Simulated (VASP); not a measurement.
TaS2: single point with PBE+D3(BJ)

System: TaS2, a slab with vacuum.

```
CELL_PARAMETERS angstrom
3.30125 0.00000 0.00000
-1.65063 2.85897 0.00000
0.00000 0.00000 25.92000
ATOMIC_POSITIONS crystal
S 0.66667 0.33333 0.30031
S 0.66667 0.33333 0.42137
Ta 0.33333 0.66667 0.36095
```

* Program: VASP 6.6.1
* Task: single point
* Functional: PBE
* Dispersion: D3(BJ)
* Potentials or basis: VASP PAW PBE potentials, release 64 (S, Ta_pv)
* Cutoff: 400 eV
* k mesh: 12 × 12 × 1
* Occupations: gaussian, width 0.04 eV
* Spin: no spin polarisation

| Property | Result |
| --- | --- |
| Largest force | 0.078 eV/Å |
| Band gap on the k mesh | zero (an odd number of electrons rules out a gap without spin polarisation) |
| Dispersion energy per atom | -0.290 eV |

Forces on the atoms (eV/Å):
```
S    0.000  0.000 -0.011
S    0.000  0.000  0.078
Ta   0.000  0.000 -0.067
```

Levels at points of the mesh, in eV from the Fermi level:
```tsv
k point	band 9	band 10	band 11	band 12	band 13	band 14
(0.00, 0.00, 0.00)	-1.61	-1.22	-1.22	0.97	3.35	3.35
(0.50, 0.00, 0.00)	-2.88	-1.61	-1.17	-0.28	3.77	4.14
```

It took 2.4 min on 1 thread of Intel Xeon 8481C, on a shared host, peak memory 0.33 GiB.

Caveat: spin-orbit coupling is left out, which moves the levels of the heavy elements; an odd number of electrons without spin polarisation forces a metal; a magnetic or distorted state may lie lower.
